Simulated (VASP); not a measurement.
# ReGe2S4 (Cmmm) in VASP: relaxation of cell and atoms with PBE

Aim: the relaxation of cell and atoms of ReGe2S4 with PBE.

Program: VASP 6.6.1. These are calculated values, not measurements. Logs are shortened: lines on timing, memory, paths and dates and some standing lists are left out, and cuts for length are marked.

### Step 1. The cell of the first run

It takes space group Cmmm (No. 65, orthorhombic). The conventional cell has a = 7.804 Å, b = 10.818 Å, c = 3.695 Å, α = 90.00°, β = 90.00°, γ = 90.00°. Within 3.3 Å of Re (site symmetry mmm) lie 6 S at 2.48 to 2.51 Å. Within 4.0 Å of Ge (site symmetry 2/m) lie 6 S at 2.70 to 2.72 Å and 4 Ge at 3.69 to 3.90 Å and 4 Re at 3.81 Å. Within 3.3 Å of S (site symmetry m2m) lie 1 Re at 2.48 Å and 4 Ge at 2.70 Å. Within 3.7 Å of S (site symmetry 2mm) lie 2 Re at 2.51 Å and 2 Ge at 2.72 Å and 7 S at 3.39 to 3.69 Å.

The cell was generated, and may not be a known phase.

### Step 2. Relaxation of cell and atoms, PBE, collinear spin

INCAR reads:

```
PREC = Accurate
ENCUT = 560
EDIFF = 1E-7
ISMEAR = 0
SIGMA = 0.15
LREAL = F
LASPH = T
NELM = 200
ALGO = Normal
ISIF = 3
LWAVE = F
LCHARG = F
ISPIN = 2
MAGMOM = 1 0 0 0 0 0 0
LORBIT = 11
LMAXMIX = 4
GGA = PE
IBRION = 2
NSW = 36
EDIFFG = -0.08
GGA_COMPAT = F
NELMIN = 4
```

KPOINTS reads:

```
regular mesh
0
Gamma
  2 2 3
```

POSCAR reads:

```
ReGe2S4
1.0
    3.9019452300     -5.4087922700      0.0000000000
    3.9019452300      5.4087922700      0.0000000000
    0.0000000000      0.0000000000      3.6946862000
Re Ge S
1 2 4
Direct
    0.0000000000      0.0000000000      0.0000000000
    0.5000000000      0.0000000000      0.5000000000
    0.0000000000      0.5000000000      0.5000000000
    0.2291006300      0.7708993700      0.0000000000
    0.7708993700      0.2291006300      0.0000000000
    0.2173306000      0.2173306000      0.5000000000
    0.7826694000      0.7826694000      0.5000000000
```

Potentials or basis: VASP PAW PBE potentials, release 64 (Re_sv_GW, Ge_d, S).

On the command line:

```bash
$ cat potpaw_PBE.64/Re_sv_GW/POTCAR potpaw_PBE.64/Ge_d/POTCAR potpaw_PBE.64/S/POTCAR > POTCAR
$ mpirun -np 1 vasp_std > vasp.out
```

OUTCAR:

```text
PREC = Accurate
   ENCUT = 560
   EDIFF = 1E-7
   ISMEAR = 0
   LREAL = F
   LASPH = T
   NELM = 200
   ISIF = 3
   ISPIN = 2
   LORBIT = 11
   GGA = PE
   IBRION = 2
   NSW = 36
   EDIFFG = -0.08
   NELMIN = 4

 ion  position               nearest neighbor table
   1  0.000  0.000  0.000-   4 2.48   5 2.48   6 2.51   7 2.51   6 2.51   7 2.51
   2  0.500  0.000  0.500-   4 2.70   5 2.70   4 2.70   5 2.70   6 2.72   7 2.72
   3  0.000  0.500  0.500-   4 2.70   5 2.70   4 2.70   5 2.70   6 2.72   7 2.72
   4  0.229  0.771  0.000-   1 2.48   2 2.70   3 2.70   2 2.70   3 2.70
   5  0.771  0.229  0.000-   1 2.48   2 2.70   3 2.70   2 2.70   3 2.70
   6  0.217  0.217  0.500-   1 2.51   1 2.51   3 2.72   2 2.72
   7  0.783  0.783  0.500-   1 2.51   1 2.51   3 2.72   2 2.72

  LATTYP: Found a base centered orthorhombic cell.
 ALAT       =     7.8038904600
 B/A-ratio  =     1.3861784190
 C/A-ratio  =     0.4734415762

  Lattice vectors:

 A1 = (   3.9019452300,  -5.4087922700,   0.0000000000)
 A2 = (   3.9019452300,   5.4087922700,   0.0000000000)
 A3 = (   0.0000000000,   0.0000000000,   3.6946862000)

Analysis of symmetry for initial positions (statically):
=====================================================================
 Subroutine PRICEL returns:
 Original cell was already a primitive cell.

 Routine SETGRP: Setting up the symmetry group for a
 base centered orthorhombic supercell.

 Subroutine GETGRP returns: Found  8 space group operations
 (whereof  8 operations were pure point group operations)
 out of a pool of  8 trial point group operations.

The static configuration has the point symmetry D_2h.

Analysis of symmetry for dynamics (positions and initial velocities):
=====================================================================
 Subroutine PRICEL returns:
 Original cell was already a primitive cell.

 Routine SETGRP: Setting up the symmetry group for a
 base centered orthorhombic supercell.

 Subroutine GETGRP returns: Found  8 space group operations
 (whereof  8 operations were pure point group operations)
 out of a pool of  8 trial point group operations.

The dynamic configuration has the point symmetry D_2h.

Analysis of structural, dynamic, and magnetic symmetry:
=====================================================================
 Subroutine PRICEL returns:
 Original cell was already a primitive cell.

 Routine SETGRP: Setting up the symmetry group for a
 base centered orthorhombic supercell.

 Subroutine GETGRP returns: Found  8 space group operations
 (whereof  8 operations were pure point group operations)
 out of a pool of  8 trial point group operations.

The overall configuration has the point symmetry D_2h.

 Subroutine INISYM returns: Found  8 space group operations
 (whereof  8 operations are pure point group operations),
 and found     1 'primitive' translations

----------------------------------------------------------------------------------------

                                     Primitive cell

  volume of cell :     155.9513

  direct lattice vectors                    reciprocal lattice vectors
     3.901945230 -5.408792270  0.000000000     0.128141214 -0.092442079  0.000000000
     3.901945230  5.408792270  0.000000000     0.128141214  0.092442079  0.000000000
     0.000000000  0.000000000  3.694686200     0.000000000  0.000000000  0.270658980

  length of vectors
     6.669348574  6.669348574  3.694686200     0.158005407  0.158005407  0.270658980

  position of ions in fractional coordinates (direct lattice)
     0.000000000  0.000000000  0.000000000
     0.500000000  0.000000000  0.500000000
     0.000000000  0.500000000  0.500000000
     0.229100630  0.770899370  0.000000000
     0.770899370  0.229100630  0.000000000
     0.217330600  0.217330600  0.500000000
     0.782669400  0.782669400  0.500000000

  ion indices of the primitive-cell ions
[... 45 lines left out ...]
   total plane-waves  NPLWV =  87480
   dimension x,y,z NGX =    54 NGY =   54 NGZ =   30
   dimension x,y,z NGXF=   108 NGYF=  108 NGZF=   60
   ions per type =               1   2   4
   NGX,Y,Z   is equivalent  to a cutoff of  13.46, 13.46, 13.50 a.u.
   NGXF,Y,Z  is equivalent  to a cutoff of  26.92, 26.92, 27.00 a.u.
 SYSTEM =  unknown system
   PREC   = accura    normal or accurate (medium, high low for compatibility)
   ISTART =      0    job   : 0-new  1-cont  2-samecut
   ICHARG =      2    charge: 1-file 2-atom 10-const
   ISPIN  =      2    spin polarized calculation?
   LNONCOLLINEAR =      F non collinear calculations
   LSORBIT =      F    spin-orbit coupling
   LASPH  =      T    aspherical Exc in radial PAW
   ENCUT  =  560.0 eV  41.16 Ry    6.42 a.u.  12.87 12.87  7.13*2*pi/ulx,y,z
   NELM   =    200;   NELMIN=  4; NELMDL= -5     # of ELM steps
   EDIFF  = 0.1E-06   stopping-criterion for ELM
   LREAL  =      F    real-space projection
   EDIFFG = -.8E-01   stopping-criterion for IOM
   NSW    =     36    number of steps for IOM
   IBRION =      2    ionic relax: 0-MD 1-quasi-New 2-CG
   NFREE  =      1    steps in history (QN), initial steepest desc. (CG)
   ISIF   =      3    stress and relaxation
   ISYM   =      2    0-nonsym 1-usesym 2-fastsym
   POTIM  = 0.5000    time-step for ionic-motion
   TEBEG  =    0.0;   TEEND  =   0.0 temperature during run
   PSTRESS=    0.0 pullay stress
   NELECT =      67.0000    total number of electrons
   NUPDOWN=      -1.0000    fix difference up-down
   EMIN   =  10.00;   EMAX   =-10.00  energy-range for DOS
   EFERMI =   0.00;   METHOD = LEGACY
   ISMEAR =     0;   SIGMA  =   0.15  broadening in eV -4-tet -1-fermi 0-gaus
   EFERMI_NEDOS =   21; number of points for ismear=-14 and -15
   IALGO  =     38    algorithm
   IMIX   =      4    mixing-type and parameters
     AMIX     =   0.40;   BMIX     =  1.00
     AMIX_MAG =   1.60;   BMIX_MAG =  1.00
  volume/ion in A,a.u.               =      22.28       150.34
  Fermi-wavevector in a.u.,A,eV,Ry     =   1.235293  2.334366 20.761804  1.525950
  Thomas-Fermi vector in A             =   2.369949
   LORBIT       =     11    0 simple, 1 ext, 2 COOP (PROOUT), +10 PAW based schemes
   GGA     = PE    functional components
   LHFCALC =     F    Hartree Fock is set to
   AEXX    =    0.0000 exact exchange contribution
   IVDW    =     0    specifies the selected vdW correction
   LEPSILON=     F    determine dielectric tensor
   LRPA    =     F    only Hartree local field effects (RPA)
 conjugate gradient relaxation of ions
 spin polarized calculation
 Gauss-broadening in eV      SIGMA  =   0.15
  energy-cutoff  :      560.00
  volume of cell :      155.95
 maximum number of plane-waves:      4704
 NGX is ok and might be reduce to    54

--------------------------------------- Ionic step        1  -------------------------------------------

 number of electron      67.0000002 magnetization       0.0044872

 number of electron      67.0000002 magnetization      -0.0304440

 Free energy of the ion-electron system (eV)
  ---------------------------------------------------
  ext. energy  EPLUGINS =         0.00000000
  ---------------------------------------------------
  free energy    TOTEN  =       -40.46150686 eV

  energy without entropy =      -40.37501701  energy(sigma->0) =      -40.41826194

------------------------ aborting loop because EDIFF is reached ----------------------------------------

  FORCE on cell =-STRESS in cart. coord.  units (eV):
  Direction    XX          YY          ZZ          XY          YZ          ZX
  --------------------------------------------------------------------------------------
  -------------------------------------------------------------------------------------
  Total       -4.8960710     -6.0523326     -7.7620407      0.0000000      0.0000000      0.0000000
  in kB      -50.3001486    -62.1790872    -79.7439006      0.0000000      0.0000000      0.0000000
  external PRESSURE =     -64.0743788 kB  Pullay stress =       0.0000000 kB
[... 73 lines left out ...]
 number of electron      67.0000013 magnetization      -0.0003843

 number of electron      67.0000013 magnetization       0.0000407

 E-fermi :   5.7909     XC(G=0):  -9.9929

 val. band max:        5.6898980880   @ k =   0.5000  -0.0000   0.0000
 cond. band min:       5.8745737647   @ k =   0.0000   0.0000   0.3333
 fundamental gap:      0.1846756768
 Fermi energy:         5.7909326672

 spin component 1

 k-point     1 :       0.0000    0.0000    0.0000
  band No.  band energies     occupation
      1     -74.5629      1.00000
      2     -36.4868      1.00000
      3     -36.4855      1.00000
      4     -36.2211      1.00000
      5     -19.3754      1.00000
      6     -19.3725      1.00000
[... 554 lines left out ...]
  FREE ENERGIE OF THE ION-ELECTRON SYSTEM (eV)
  ---------------------------------------------------
  free  energy   TOTEN  =       -40.7635354350 eV

  energy  without entropy=      -40.7050562406  energy(sigma->0) =      -40.73429584

[... ionic steps 4 to 8 ...]

--------------------------------------- Ionic step        9  -------------------------------------------

 number of electron      67.0000026 magnetization      -0.0001268

 number of electron      67.0000026 magnetization       0.0004175
[... 79 lines left out ...]
--------------------------------------- Ionic step       11  -------------------------------------------

 number of electron      67.0000024 magnetization       0.0031657

 Free energy of the ion-electron system (eV)
  ---------------------------------------------------
  ext. energy  EPLUGINS =         0.00000000
  ---------------------------------------------------
  free energy    TOTEN  =       -40.85655321 eV

  energy without entropy =      -40.81687611  energy(sigma->0) =      -40.83671466

 E-fermi :   6.1643     XC(G=0): -10.1528

 val. band max:        6.1028639929   @ k =   0.5000  -0.0000   0.0000
 cond. band min:       6.2871138928   @ k =   0.0000   0.0000   0.0000
 fundamental gap:      0.1842498999
 Fermi energy:         6.1642612108

 spin component 1

 k-point     1 :       0.0000    0.0000    0.0000
  band No.  band energies     occupation
      1     -74.3279      1.00000
      2     -36.2711      1.00000
      3     -36.2627      1.00000
      4     -35.9269      1.00000
      5     -19.0518      1.00000
      6     -19.0489      1.00000
[... 554 lines left out ...]
  FREE ENERGIE OF THE ION-ELECTRON SYSTEM (eV)
  ---------------------------------------------------
  free  energy   TOTEN  =       -40.8565532097 eV

  energy  without entropy=      -40.8168761056  energy(sigma->0) =      -40.83671466

 reached required accuracy - stopping structural energy minimisation

 total charge

# of ion       s       p       d       f       tot
--------------------------------------------------
    1        3.136   6.039   4.085   0.066  13.325
    2        1.312   0.761  10.054   0.000  12.128
    3        1.312   0.761  10.054   0.000  12.128
    4        1.355   2.324   0.000   0.000   3.680
    5        1.355   2.324   0.000   0.000   3.680
    6        1.346   2.340   0.000   0.000   3.685
    7        1.346   2.340   0.000   0.000   3.685
--------------------------------------------------
tot         11.162  16.890  24.193   0.066  52.311

 magnetization (x)

# of ion       s       p       d       f       tot
--------------------------------------------------
    1       -0.000   0.000   0.003   0.000   0.003
    2       -0.000   0.000   0.000   0.000   0.000
    3       -0.000   0.000   0.000   0.000   0.000
    4        0.000   0.000   0.000   0.000   0.000
    5        0.000   0.000   0.000   0.000   0.000
    6        0.000  -0.000   0.000   0.000  -0.000
    7        0.000  -0.000   0.000   0.000  -0.000
--------------------------------------------------
tot         -0.000   0.000   0.003   0.000   0.003
```

It took 20 min on 1 thread of Intel Xeon Platinum 8559C (Emerald Rapids), shared host; peak memory 0.41 GiB.

Results:

```
Free energy                                           : -40.8566 eV
Relaxed volume                                        : 19.99 Å³/atom
Relaxed cell                                          : a = 6.493 Å, b = 6.493 Å, c = 3.454 Å, α = 90.00°, β = 90.00°, γ = 106.11°
Space group after relaxing (to 0.1 Å)                 : Cmmm (No. 65)
Energy gained by relaxing                             : 56.4 meV/atom
Ionic steps                                           : 11
Pressure after relaxing                               : 0.2 GPa
Largest force after relaxing                          : 0.026 eV/Å
Net moment                                            : 0.00 μB per cell
Valence electrons inside the program's atomic spheres : Re 13.32; Ge 12.13; S 3.68, 3.69 (each value once)
```

Forces in eV/Å, atoms in the order of the input:
```
Re   0.000  0.000  0.000
Ge   0.000  0.000  0.000
Ge   0.000  0.000  0.000
S    0.000 -0.026  0.000
S    0.000  0.026  0.000
S    0.003  0.000  0.000
S   -0.003  0.000  0.000
```

Step by step:
```tsv
step	energy change (eV)	largest force (eV/Å)	pressure (GPa)	volume (Å³)
1	0.0000	0.7845	-6.41	155.95
2	-0.1678	1.2138	5.63	136.68
3	-0.3020	0.4319	-0.07	143.77
4	-0.3566	0.2884	0.17	142.31
5	-0.3832	0.1576	0.52	140.54
6	-0.3852	0.2602	-0.87	141.76
7	-0.3895	0.0962	-0.25	141.21
8	-0.3918	0.1188	-0.02	140.70
9	-0.3924	0.1458	0.29	140.11
10	-0.3935	0.1153	0.26	140.06
11	-0.3950	0.0263	0.18	139.91
```

Final structure:
```
CELL_PARAMETERS angstrom
3.90280 -5.18909 0.00000
3.90280 5.18909 0.00000
0.00000 0.00000 3.45427
ATOMIC_POSITIONS crystal
Re 0.00000 0.00000 0.00000
Ge 0.50000 0.00000 0.50000
Ge 0.00000 0.50000 0.50000
S 0.23570 0.76430 0.00000
S 0.76430 0.23570 0.00000
S 0.21702 0.21702 0.50000
S 0.78298 0.78298 0.50000
```

Caveat: the k points lie up to 0.61 Å⁻¹ apart in the final cell; spin-orbit coupling is left out, which moves the levels of the heavy elements.
